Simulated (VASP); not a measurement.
# Cu: single point with PBEsol

Crystal: Cu.

```xyz
1
Lattice="-1.4162 1.4162 1.4162 1.4162 -1.4162 1.4162 1.4162 1.4162 -1.4162" Properties=species:S:1:pos:R:3 pbc="T T T"
Cu    0.0000    0.0000    0.0000
```

This isn't the form of Cu at room conditions, which is fcc.

```json
{
  "Program": "VASP 6.6.1",
  "Task": "single point",
  "Functional": "PBEsol",
  "Potentials or basis": "VASP PAW PBE potentials, release 64 (Cu)",
  "Cutoff": "600 eV",
  "k mesh": "8 × 8 × 8",
  "Occupations": "gaussian, width 0.1 eV",
  "Spin": "no spin polarisation"
}
```

The pressure is 0.9 GPa and the band gap on the k mesh is zero (an odd number of electrons rules out a gap without spin polarisation).

Levels at points of the mesh, in eV from the Fermi level:
| k point | band 3 | band 4 | band 5 | band 6 | band 7 | band 8 | band 9 | band 10 |
| --- | --- | --- | --- | --- | --- | --- | --- | --- |
| (0.00, 0.00, 0.00) | -3.30 | -3.30 | -2.22 | -2.22 | 25.36 | 25.36 | 25.36 | 29.26 |
| (0.50, 0.00, 0.00) | -2.27 | -2.11 | -1.45 | -0.78 | 4.48 | 17.73 | 17.92 | 21.74 |
| (0.50, 0.50, 0.50) | -1.63 | -1.63 | -1.63 | 8.27 | 8.27 | 8.27 | 13.82 | 13.82 |

Run time: 8.8 s on 1 thread of Intel(R) Xeon(R) Processor (Emerald Rapids), with other jobs on the host, peak memory 0.12 GiB.

Caveat: the k points lie up to 0.39 Å⁻¹ apart, too coarse for converged energies and pressures of a metal; the PAW data sets were made with another functional, which shifts forces and pressure a little.
